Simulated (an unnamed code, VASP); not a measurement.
One calculation of CaS, two programs

INCAR

```
PREC     = Accurate       # precision mode
ENCUT    = 500            # plane-wave cutoff, eV
EDIFF    = 1E-6           # SCF threshold, eV
ISMEAR   = 0              # smearing method
SIGMA    = 0.01           # smearing width, eV
LREAL    = F              # projectors in reciprocal space
LASPH    = T              # aspherical terms in the spheres
NELM     = 120            # most SCF steps
ALGO     = Normal         # electronic algorithm
ISIF     = 2              # what is computed and relaxed
LWAVE    = F              # write WAVECAR
LCHARG   = F              # write CHGCAR
GGA      = PS             # functional
NBANDS   = 15             # bands
GGA_COMPAT= F
```

The input KPOINTS:

```
regular mesh
0
Gamma
  8 8 8
```

Contents of POSCAR:

```
CaS
1.0
    0.0000000000      2.8171705784      2.8171705784
    2.8171705784      0.0000000000      2.8171705784
    2.8171705784      2.8171705784      0.0000000000
Ca S
1 1
Direct
    0.0017748304      0.0017748304      0.0017748304
    0.5000000000      0.5000000000      0.5000000000
```

Input for the unnamed code:

```yaml
crystal:
  lattice:
    - [0.0, 2.81717057841, 2.81717057841]
    - [2.81717057841, 0.0, 2.81717057841]
    - [2.81717057841, 2.81717057841, 0.0]
  atoms:
    - { symbol: Ca, position: [0.001774830405, 0.001774830405, 0.001774830405] }
    - { symbol: S, position: [0.5, 0.5, 0.5] }
kpoints:
  mp_grid: { grid: [8, 8, 8] }
scf:
  occupations: { method: fixed }
  convergence: { dr2_threshold: 1.0e-10 }
hamiltonian:
  xc: pbesol
  pseudopotentials: { kind: all_electron, lapw: { basis_error: 0.0005 } }
output:
  forces: true
  stress: true
  eigenstates:
    kpoints:
      - [0.0, 0.0, 0.0]
      - [0.0, -0.5, -0.5]
      - [-0.5, 0.0, -0.5]
      - [-0.5, -0.5, 0.0]
      - [-0.5, 0.0, 0.0]
      - [0.0, -0.5, 0.0]
      - [0.0, 0.0, -0.5]
      - [-0.5, -0.5, -0.5]
  eigenvalues: true
```

Change from the starting cell: atom 1 moved by [0.01, 0.01, 0.01] A.

Alike in both runs: task single point; functional PBEsol; k mesh 8 × 8 × 8; no spin polarisation.

```csv
,VASP,unnamed code
version,VASP 6.6.1,unnamed code
potentials or method,"VASP PAW PBE potentials, release 64 (Ca_sv, S), cutoff 500 eV","all-electron LAPW, scalar-relativistic"
occupations,"gaussian, width 0.01 eV",fixed
```

|  | VASP | unnamed code | unnamed code less VASP |
| --- | --- | --- | --- |
| gap on the k mesh at the Fermi level (eV) | 2.16 | 2.16 | +0.006 |
| pressure (GPa) | 0.2 | 0.0 | -0.20 |
| rms of the force components (eV/Å) | 0.035 | 0.035 | -0.0005 |

VASP's potentials were made for PBE, not for PBEsol. Atom by atom the forces differ by 0.000 eV/Å (rms over components). The unnamed code ran all-electron here, and VASP with PAW potentials.

Run times:

|  | unnamed code | VASP |
| --- | --- | --- |
| wall time | 11 s | not given |
| run on | 1 thread | 1 core |
| processor | AMD EPYC 7B13 (Zen 3) | AMD EPYC 7R13 (Zen 3) |
| launch command | `dft run input.yaml --threads 1 --pin off --max-ram 3072MiB --backend cpu --events-out ev --progress --plain --runs-dir out` | `mpirun -np 1 vasp_std > vasp.out` |

Each time is that of a single run on a shared host, so it is rough. A run may also have computed things that aren't shown. The unnamed code was a development build. These times show the scale of the cost.
